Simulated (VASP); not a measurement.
Write the native input for VASP 6.6.1 that does the following.

```yaml
Task: single point
Functional: LDA
Potentials_or_basis: VASP PAW PBE potentials, release 64 (Dy)
Cutoff: 600 eV
k_mesh: 7 × 7 × 7
Occupations: fermi-dirac, width 0.05 eV
Spin: collinear spin, ferromagnetic start
Starting_moments: "[5.0] μB"
Dipole_correction: no
Further_INCAR_settings: ALGO = Normal; EDIFF = 1e-06; NBANDS = 20
```

The structure of Dy lies in POSCAR:

```
Dy
1.0
    3.4647640271     -0.0000000192     -0.0000000332
   -1.1549213243      3.2666108581     -0.0000000332
   -1.1549213243     -1.6333053811      2.8289680151
Dy
1
Direct
    0.0000000000      0.0000000000      0.0000000000
```

This isn't the form of Dy at room conditions, which is hcp.

These files were run (other wordings do the same):

INCAR

```
SYSTEM = Dy
ALGO = Normal ; EDIFF = 1E-6
ENCUT = 600 ; GGA = CA
GGA_COMPAT = .False. ; ISIF = 2
ISMEAR = -1 ; ISPIN = 2
LASPH = .True. ; LCHARG = .False.
LMAXMIX = 6 ; LORBIT = 11
LREAL = .False. ; LWAVE = .False.
MAGMOM = 5 ; NBANDS = 20
NELM = 200 ; PREC = Accurate
SIGMA = 0.05
```

KPOINTS

```
k-points
0
Gamma
  7 7 7
  0 0 0
```

Potentials or basis: VASP PAW PBE potentials, release 64 (Dy).

Run with:

```console
$ cat potpaw_PBE.64/Dy/POTCAR > POTCAR
$ mpirun -np 1 vasp_std > vasp.out
```

It gave:

```yaml
Pressure: -3.1 GPa
Net_moment: 4.53 μB per cell
Site_moments: Dy +4.49 μB
Valence_electrons_inside_the_program's_atomic_spheres: Dy 17.75
```

Caveat: the magnetic or orbital state may not be the lowest; the cell stands under tension; the PAW data sets were made with another functional, which shifts forces and pressure a little.

It took 110 s on 1 thread of Intel Xeon 8481C (shared host), peak memory 0.17 GiB.
